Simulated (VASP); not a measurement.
# Ca3Zr2N (P4/mmm) in VASP: a series of runs

Ca3Zr2N is run at these levels: PBE; tasks: single point, relaxation of cell and atoms.

Everything below comes from runs of VASP 6.6.1. Logs are shortened: lines on timing, memory, paths and dates and some standing lists are left out, and cuts for length are marked.

### 1 The cell of the first run

The structure is tetragonal, space group P4/mmm (No. 123). Conventional cell: a = 3.323 Å, b = 3.323 Å, c = 10.061 Å, α = 90.00°, β = 90.00°, γ = 90.00°. Ca (site symmetry 4mm) has 4 N at 2.85 Å and 4 Zr at 2.87 Å and 6 Ca at 3.24 to 3.41 Å within 3.8 Å. Within 3.9 Å of Ca (site symmetry 4/mmm) lie 8 Zr at 2.94 Å and 6 Ca at 3.32 to 3.41 Å. Zr (site symmetry 4mm) has 8 Ca at 2.87 to 2.94 Å and 1 N at 3.27 Å and 5 Zr at 3.32 to 3.52 Å within 3.8 Å. Within 3.8 Å of N (site symmetry 4/mmm) lie 8 Ca at 2.85 Å and 2 Zr at 3.27 Å and 4 N at 3.32 Å.

The cell was generated, and may not be a known phase.

### 2 Single point, PBE

Contents of INCAR:

```
PREC = Accurate
ENCUT = 520
EDIFF = 1E-6
ISMEAR = 0
SIGMA = 0.1
LREAL = False
LASPH = True
NELM = 100
ALGO = Normal
ISIF = 2
LWAVE = False
LCHARG = False
GGA = PE
NBANDS = 38
```

Contents of KPOINTS:

```
Automatic mesh
0
Gamma
  6 6 2
```

Contents of POSCAR:

```
Ca3Zr2N
1.0
    3.3231093800      0.0000000000      0.0000000000
    0.0000000000      3.3231093800      0.0000000000
    0.0000000000      0.0000000000     10.0611632700
Ca Zr N
3 2 1
Direct
    0.0000000000      0.0000000000      0.8390681100
    0.0000000000      0.0000000000      0.1609318900
    0.0000000000      0.0000000000      0.5000000000
    0.5000000000      0.5000000000      0.3248246900
    0.5000000000      0.5000000000      0.6751753100
    0.5000000000      0.5000000000      0.0000000000
```

Potentials or basis: VASP PAW PBE potentials, release 64 (Ca_sv, Zr_sv, N).

Started as:

```bash
$ cat potpaw_PBE.64/Ca_sv/POTCAR potpaw_PBE.64/Zr_sv/POTCAR potpaw_PBE.64/N/POTCAR > POTCAR
$ mpirun -np 1 vasp_std > vasp.out
```

OUTCAR:

```text
PREC = Accurate
   ENCUT = 520
   EDIFF = 1E-6
   ISMEAR = 0
   LREAL = False
   LASPH = True
   NELM = 100
   ISIF = 2
   GGA = PE

 ion  position               nearest neighbor table
   1  0.000  0.000  0.839-   5 2.87   5 2.87   5 2.87   5 2.87
   2  0.000  0.000  0.161-   4 2.87   4 2.87   4 2.87   4 2.87
   3  0.000  0.000  0.500-   4 2.94   5 2.94   4 2.94   5 2.94   4 2.94   5 2.94   4 2.94   5 2.94

   4  0.500  0.500  0.325-   2 2.87   2 2.87   2 2.87   2 2.87   3 2.94   3 2.94   3 2.94   3 2.94
                             5 3.52
   5  0.500  0.500  0.675-   1 2.87   1 2.87   1 2.87   1 2.87   3 2.94   3 2.94   3 2.94   3 2.94
                             4 3.52
   6  0.500  0.500  0.000-

  LATTYP: Found a simple tetragonal cell.
 ALAT       =     3.3231093800
 C/A-ratio  =     3.0276353016

  Lattice vectors:

 A1 = (   3.3231093800,   0.0000000000,   0.0000000000)
 A2 = (   0.0000000000,   3.3231093800,   0.0000000000)
 A3 = (   0.0000000000,   0.0000000000,  10.0611632700)

Analysis of symmetry for initial positions (statically):
=====================================================================
 Subroutine PRICEL returns:
 Original cell was already a primitive cell.

 Routine SETGRP: Setting up the symmetry group for a
 simple tetragonal supercell.

 Subroutine GETGRP returns: Found 16 space group operations
 (whereof 16 operations were pure point group operations)
 out of a pool of 16 trial point group operations.

The static configuration has the point symmetry D_4h.

Analysis of symmetry for dynamics (positions and initial velocities):
=====================================================================
 Subroutine PRICEL returns:
 Original cell was already a primitive cell.

 Routine SETGRP: Setting up the symmetry group for a
 simple tetragonal supercell.

 Subroutine GETGRP returns: Found 16 space group operations
 (whereof 16 operations were pure point group operations)
 out of a pool of 16 trial point group operations.

The dynamic configuration has the point symmetry D_4h.

 Subroutine INISYM returns: Found 16 space group operations
 (whereof 16 operations are pure point group operations),
 and found     1 'primitive' translations

----------------------------------------------------------------------------------------

                                     Primitive cell

  volume of cell :     111.1060

  direct lattice vectors                    reciprocal lattice vectors
     3.323109380  0.000000000  0.000000000     0.300922987  0.000000000  0.000000000
     0.000000000  3.323109380  0.000000000     0.000000000  0.300922987  0.000000000
     0.000000000  0.000000000 10.061163270     0.000000000  0.000000000  0.099392086

  length of vectors
     3.323109380  3.323109380 10.061163270     0.300922987  0.300922987  0.099392086

  position of ions in fractional coordinates (direct lattice)
     0.000000000  0.000000000  0.839068110
     0.000000000  0.000000000  0.160931890
     0.000000000  0.000000000  0.500000000
     0.500000000  0.500000000  0.324824690
     0.500000000  0.500000000  0.675175310
     0.500000000  0.500000000  0.000000000

  ion indices of the primitive-cell ions
   primitive index   ion index
                 1           1
                 2           2
                 3           3
                 4           4
                 5           5
                 6           6

----------------------------------------------------------------------------------------

 KPOINTS: Automatic mesh

Automatic generation of k-mesh.
 Grid dimensions read from file:
 generate k-points for:    6    6    2

 Generating k-lattice:

  Cartesian coordinates                     Fractional coordinates (reciprocal lattice)
     0.050153831  0.000000000  0.000000000     0.166666667  0.000000000  0.000000000
     0.000000000  0.050153831  0.000000000     0.000000000  0.166666667  0.000000000
     0.000000000  0.000000000  0.049696043     0.000000000  0.000000000  0.500000000

  Length of vectors
     0.050153831  0.050153831  0.049696043

  Shift w.r.t. Gamma in fractional coordinates (k-lattice)
     0.000000000  0.000000000  0.000000000

 Subroutine IBZKPT returns following result:
 ===========================================

 Found     20 irreducible k-points:

 Following reciprocal coordinates:
            Coordinates               Weight
  0.000000  0.000000  0.000000      1.000000
  0.166667  0.000000  0.000000      4.000000
  0.333333  0.000000  0.000000      4.000000
  0.500000  0.000000  0.000000      2.000000
  0.166667  0.166667  0.000000      4.000000
  0.333333  0.166667  0.000000      8.000000
[... 12 lines left out ...]
  0.500000  0.333333  0.500000      4.000000
  0.500000  0.500000  0.500000      1.000000
   k-points           NKPTS =     20   k-points in BZ     NKDIM =     20   number of bands    NBANDS=     38
   number of dos      NEDOS =    301   number of ions     NIONS =      6
   total plane-waves  NPLWV =  62720
   dimension x,y,z NGX =    28 NGY =   28 NGZ =   80
   dimension x,y,z NGXF=    56 NGYF=   56 NGZF=  160
   ions per type =               3   2   1
   NGX,Y,Z   is equivalent  to a cutoff of  14.01, 14.01, 13.22 a.u.
   NGXF,Y,Z  is equivalent  to a cutoff of  28.02, 28.02, 26.44 a.u.
 SYSTEM =  unknown system
   PREC   = accura    normal or accurate (medium, high low for compatibility)
   ISTART =      0    job   : 0-new  1-cont  2-samecut
   ICHARG =      2    charge: 1-file 2-atom 10-const
   ISPIN  =      1    spin polarized calculation?
   LNONCOLLINEAR =      F non collinear calculations
   LSORBIT =      F    spin-orbit coupling
   LASPH  =      T    aspherical Exc in radial PAW
   ENCUT  =  520.0 eV  38.22 Ry    6.18 a.u.   6.18  6.18 18.71*2*pi/ulx,y,z
   NELM   =    100;   NELMIN=  2; NELMDL= -5     # of ELM steps
   EDIFF  = 0.1E-05   stopping-criterion for ELM
   LREAL  =      F    real-space projection
   EDIFFG = 0.1E-04   stopping-criterion for IOM
   NSW    =      0    number of steps for IOM
   IBRION =     -1    ionic relax: 0-MD 1-quasi-New 2-CG
   NFREE  =      0    steps in history (QN), initial steepest desc. (CG)
   ISIF   =      2    stress and relaxation
   ISYM   =      2    0-nonsym 1-usesym 2-fastsym
   POTIM  = 0.5000    time-step for ionic-motion
   TEBEG  =    0.0;   TEEND  =   0.0 temperature during run
   PSTRESS=    0.0 pullay stress
   NELECT =      59.0000    total number of electrons
   NUPDOWN=      -1.0000    fix difference up-down
   EMIN   =  10.00;   EMAX   =-10.00  energy-range for DOS
   EFERMI =   0.00;   METHOD = LEGACY
   ISMEAR =     0;   SIGMA  =   0.10  broadening in eV -4-tet -1-fermi 0-gaus
   EFERMI_NEDOS =   21; number of points for ismear=-14 and -15
   IALGO  =     38    algorithm
   IMIX   =      4    mixing-type and parameters
     AMIX     =   0.40;   BMIX     =  1.00
     AMIX_MAG =   1.60;   BMIX_MAG =  1.00
  volume/ion in A,a.u.               =      18.52       124.96
  Fermi-wavevector in a.u.,A,eV,Ry     =   1.325703  2.505216 23.912094  1.757489
  Thomas-Fermi vector in A             =   2.455145
   LORBIT       =      0    0 simple, 1 ext, 2 COOP (PROOUT), +10 PAW based schemes
   GGA     = PE    functional components
   LHFCALC =     F    Hartree Fock is set to
   AEXX    =    0.0000 exact exchange contribution
   IVDW    =     0    specifies the selected vdW correction
   LEPSILON=     F    determine dielectric tensor
   LRPA    =     F    only Hartree local field effects (RPA)
 non-spin polarized calculation
 Gauss-broadening in eV      SIGMA  =   0.10
  energy-cutoff  :      520.00
  volume of cell :      111.11
 maximum number of plane-waves:      3024
 NGX is ok and might be reduce to    28

 number of electron      58.9999993 magnetization

 Free energy of the ion-electron system (eV)
  ---------------------------------------------------
  ext. energy  EPLUGINS =         0.00000000
  ---------------------------------------------------
  free energy    TOTEN  =       -24.24175245 eV

  energy without entropy =      -24.18052983  energy(sigma->0) =      -24.21114114

 E-fermi :   6.6993     XC(G=0): -10.8708

 val. band max:        6.6911491878   @ k =   0.5000   0.3333   0.5000
 cond. band min:       6.7002531390   @ k =   0.1667   0.0000   0.5000
 fundamental gap:      0.0091039512
 Fermi energy:         6.6992778415

 k-point     1 :       0.0000    0.0000    0.0000
  band No.  band energies     occupation
      1     -41.6801      2.00000
      2     -41.6701      2.00000
      3     -33.3246      2.00000
      4     -33.3012      2.00000
      5     -32.8524      2.00000
      6     -19.9409      2.00000
[... 30 lines left out ...]
     37       9.2725      0.00000
     38       9.6785      0.00000

 k-point     2 :       0.1667    0.0000    0.0000
  band No.  band energies     occupation
      1     -41.6707      2.00000
      2     -41.6611      2.00000
      3     -33.3157      2.00000
      4     -33.2925      2.00000
      5     -32.8428      2.00000
      6     -19.9500      2.00000
[... 30 lines left out ...]
     37       9.1813      0.00000
     38       9.7628      0.00000

 k-point     3 :       0.3333    0.0000    0.0000
  band No.  band energies     occupation
      1     -41.6516      2.00000
      2     -41.6430      2.00000
      3     -33.2981      2.00000
      4     -33.2752      2.00000
      5     -32.8235      2.00000
      6     -19.9719      2.00000
[... 30 lines left out ...]
     37       9.4372      0.00000
[... 617 lines left out ...]
 k-point    19 :       0.5000    0.3333    0.5000
  band No.  band energies     occupation
      1     -41.6169      2.00000
      2     -41.6092      2.00000
      3     -33.2567      2.00000
      4     -33.2352      2.00000
      5     -32.7788      2.00000
      6     -20.0465      2.00000
[... 30 lines left out ...]
     37      10.4832      0.00000
     38      11.1077      0.00000

 k-point    20 :       0.5000    0.5000    0.5000
  band No.  band energies     occupation
      1     -41.6085      2.00000
      2     -41.6009      2.00000
      3     -33.2459      2.00000
      4     -33.2246      2.00000
      5     -32.7670      2.00000
      6     -20.0504      2.00000
[... 30 lines left out ...]
     37      10.5989      0.00000
     38      11.2292      0.00000

------------------------ aborting loop because EDIFF is reached ----------------------------------------

  FORCE on cell =-STRESS in cart. coord.  units (eV):
  Direction    XX          YY          ZZ          XY          YZ          ZX
  --------------------------------------------------------------------------------------
  -------------------------------------------------------------------------------------
  Total       14.1458062     14.1458062     12.9895317      0.0000000      0.0000000     -0.0000000
  in kB      203.9862139    203.9862139    187.3124340      0.0000000      0.0000000     -0.0000000
  external PRESSURE =     198.4282873 kB  Pullay stress =       0.0000000 kB

 VOLUME and BASIS-vectors are now :
 -----------------------------------------------------------------------------
  energy-cutoff  :      520.00
  volume of cell :      111.11
      direct lattice vectors                 reciprocal lattice vectors
     3.323109380  0.000000000  0.000000000     0.300922987  0.000000000  0.000000000
     0.000000000  3.323109380  0.000000000     0.000000000  0.300922987  0.000000000
     0.000000000  0.000000000 10.061163270     0.000000000  0.000000000  0.099392086

 POSITION                                       TOTAL-FORCE (eV/Angst)
 -----------------------------------------------------------------------------------
      0.00000      0.00000      8.44200         0.000000     -0.000000      5.670473
      0.00000      0.00000      1.61916         0.000000     -0.000000     -5.670473
      0.00000      0.00000      5.03058         0.000000     -0.000000      0.000000
      1.66155      1.66155      3.26811         0.000000      0.000000      1.071236
      1.66155      1.66155      6.79305        -0.000000      0.000000     -1.071236
      1.66155      1.66155      0.00000         0.000000     -0.000000      0.000000
 -----------------------------------------------------------------------------------
    total drift:                                0.000000      0.000000      0.000000

  FREE ENERGIE OF THE ION-ELECTRON SYSTEM (eV)
  ---------------------------------------------------
  free  energy   TOTEN  =       -24.2417524491 eV

  energy  without entropy=      -24.1805298311  energy(sigma->0) =      -24.21114114
```

Wall time 85 s (1 thread of Oxide Virtual Turin-like, shared host); peak memory 0.24 GiB.

What came out:

```
Free energy            : -24.2418 eV
Pressure               : 19.8 GPa
Largest force          : 5.670 eV/Å
Band gap on the k mesh : zero (an odd number of electrons rules out a gap without spin polarisation)
```

Forces in eV/Å, atoms in the order of the input:
```
Ca   0.000  0.000  5.670
Ca   0.000  0.000 -5.670
Ca   0.000  0.000  0.000
Zr   0.000  0.000  1.071
Zr   0.000  0.000 -1.071
N    0.000  0.000  0.000
```

Caveat: the cell stands under pressure; forces of over 1 eV/Å act on the atoms, so gaps and moduli don't describe the material at rest.

### 3 Single point, PBE

This run uses another cell than the first one, of 23.20 Å³/atom.

Contents of INCAR:

```
PREC = Accurate ; ENCUT = 520
EDIFF = 1E-6 ; ISMEAR = 0
SIGMA = 0.1 ; LREAL = False
LASPH = True ; NELM = 100
ALGO = Normal ; ISIF = 2
LWAVE = False ; LCHARG = False
GGA = PE ; NBANDS = 38
```

Contents of KPOINTS:

```
regular mesh
0
Gamma
  6 6 2
```

Contents of POSCAR:

```
Ca3Zr2N
1.0
    3.0907037054      0.0000000000      0.0000000000
    0.0000000000      3.0907037054      0.0000000000
    0.0000000000      0.0000000000     14.5746001330
Ca Zr N
3 2 1
Direct
    0.0000000000      0.0000000000      0.9098307004
    0.0000000000      0.0000000000      0.0901692996
    0.0000000000      0.0000000000      0.5000000000
    0.5000000000      0.5000000000      0.3114122855
    0.5000000000      0.5000000000      0.6885877145
    0.5000000000      0.5000000000      0.0000000000
```

Potentials or basis: VASP PAW PBE potentials, release 64 (Ca_sv, Zr_sv, N).

Started as:

```bash
$ cat potpaw_PBE.64/Ca_sv/POTCAR potpaw_PBE.64/Zr_sv/POTCAR potpaw_PBE.64/N/POTCAR > POTCAR
$ mpirun -np 1 vasp_std > vasp.out
```

OUTCAR:

```text
PREC = Accurate
   ENCUT = 520
   EDIFF = 1E-6
   ISMEAR = 0
   LREAL = False
   LASPH = True
   NELM = 100
   ISIF = 2
   GGA = PE

 ion  position               nearest neighbor table
   1  0.000  0.000  0.910-   2 2.63
   2  0.000  0.000  0.090-   1 2.63
   3  0.000  0.000  0.500-   4 3.51   5 3.51   4 3.51   5 3.51   4 3.51   5 3.51   4 3.51   5 3.51

   4  0.500  0.500  0.311-   3 3.51   3 3.51   3 3.51   3 3.51
   5  0.500  0.500  0.689-   3 3.51   3 3.51   3 3.51   3 3.51
   6  0.500  0.500  0.000-
[... 1021 lines left out ...]
  -------------------------------------------------------------------------------------
  Total        0.3453718      0.3453718      0.0247220      0.0000000     -0.0000000      0.0000000
  in kB        3.9745324      3.9745324      0.2845007      0.0000000     -0.0000000      0.0000000
  external PRESSURE =       2.7445218 kB  Pullay stress =       0.0000000 kB

 VOLUME and BASIS-vectors are now :
 -----------------------------------------------------------------------------
  energy-cutoff  :      520.00
  volume of cell :      139.22
      direct lattice vectors                 reciprocal lattice vectors
     3.090703705  0.000000000  0.000000000     0.323550911  0.000000000  0.000000000
     0.000000000  3.090703705  0.000000000     0.000000000  0.323550911  0.000000000
     0.000000000  0.000000000 14.574600133     0.000000000  0.000000000  0.068612517

 POSITION                                       TOTAL-FORCE (eV/Angst)
 -----------------------------------------------------------------------------------
      0.00000      0.00000     13.26042         0.000000      0.000000     -0.070180
      0.00000      0.00000      1.31418         0.000000      0.000000      0.070180
      0.00000      0.00000      7.28730         0.000000      0.000000      0.000000
      1.54535      1.54535      4.53871         0.000000      0.000000     -0.023985
      1.54535      1.54535     10.03589        -0.000000     -0.000000      0.023985
      1.54535      1.54535      0.00000         0.000000      0.000000      0.000000
 -----------------------------------------------------------------------------------
    total drift:                                0.000000     -0.000000      0.000000

  FREE ENERGIE OF THE ION-ELECTRON SYSTEM (eV)
  ---------------------------------------------------
  free  energy   TOTEN  =       -30.3457427822 eV

  energy  without entropy=      -30.3046253571  energy(sigma->0) =      -30.32518407
```

OSZICAR:

```text
N       E                     dE             d eps       ncg     rms          rms(c)
DAV:   1     0.659137483352E+03    0.65914E+03   -0.29817E+04  1520   0.151E+03
DAV:   2     0.206389426278E+02   -0.63850E+03   -0.62568E+03  1648   0.465E+02
DAV:   3    -0.325727625221E+02   -0.53212E+02   -0.52092E+02  2466   0.108E+02
[... 10 lines left out ...]
DAV:  14    -0.303481293482E+02    0.41781E-02   -0.15171E-02  1936   0.373E-01    0.403E-01
DAV:  15    -0.303457373874E+02    0.23920E-02   -0.21881E-03  1970   0.159E-01    0.378E-02
DAV:  16    -0.303457990475E+02   -0.61660E-04   -0.35673E-04  2248   0.554E-02    0.747E-02
DAV:  17    -0.303457562528E+02    0.42795E-04   -0.15177E-04  1926   0.345E-02    0.352E-02
DAV:  18    -0.303457427812E+02    0.13472E-04   -0.15221E-05  1682   0.128E-02    0.225E-03
DAV:  19    -0.303457427822E+02   -0.10014E-08   -0.12134E-06  1336   0.413E-03
   1 F= -.30345743E+02 E0= -.30325184E+02  d E =-.411174E-01
```

stdout:

```text
POSCAR found type information on POSCAR CaZrN
 POSCAR found :  3 types and       6 ions
 scaLAPACK will be used
 LDA part: xc-table for (Slater+PW92), standard interpolation
 POSCAR, INCAR and KPOINTS ok, starting setup
 FFT: planning ... GRIDC
 FFT: planning ... GRID_SOFT
 FFT: planning ... GRID
 WAVECAR not read
 entering main loop
```

Wall time 2.8 min (1 thread of Oxide Virtual Turin-like, shared host); peak memory 0.25 GiB.

Results:

- Free energy: -30.3457 eV
- Pressure: 0.3 GPa
- Largest force: 0.070 eV/Å
- Band gap on the k mesh: zero (an odd number of electrons rules out a gap without spin polarisation)

Forces in eV/Å, atoms in the order of the input:
```
Ca   0.000  0.000 -0.070
Ca   0.000  0.000  0.070
Ca   0.000  0.000  0.000
Zr   0.000  0.000 -0.024
Zr   0.000  0.000  0.024
N    0.000  0.000  0.000
```

Levels at points of the mesh, in eV from the Fermi level:
```tsv
k point	band 26	band 27	band 28	band 29	band 30	band 31	band 32	band 33
(0.00, 0.00, 0.00)	-1.04	-0.97	-0.92	-0.19	-0.05	-0.05	0.48	1.80
(0.50, 0.00, 0.00)	-1.01	-0.97	-0.14	0.08	0.27	0.28	0.85	0.97
(0.50, 0.50, 0.00)	-1.80	-0.75	-0.37	-0.37	0.06	0.06	2.01	2.08
(0.00, 0.00, 0.50)	-0.99	-0.97	-0.92	-0.23	-0.05	-0.05	0.42	1.83
(0.50, 0.00, 0.50)	-0.94	-0.94	-0.14	0.17	0.19	0.19	0.84	0.90
(0.50, 0.50, 0.50)	-1.81	-0.73	-0.36	-0.36	0.04	0.04	1.54	2.56
```

(Part 1 of 3 ends here.)

The gap in the log of VASP goes by the Fermi energy; the results here count the filled bands.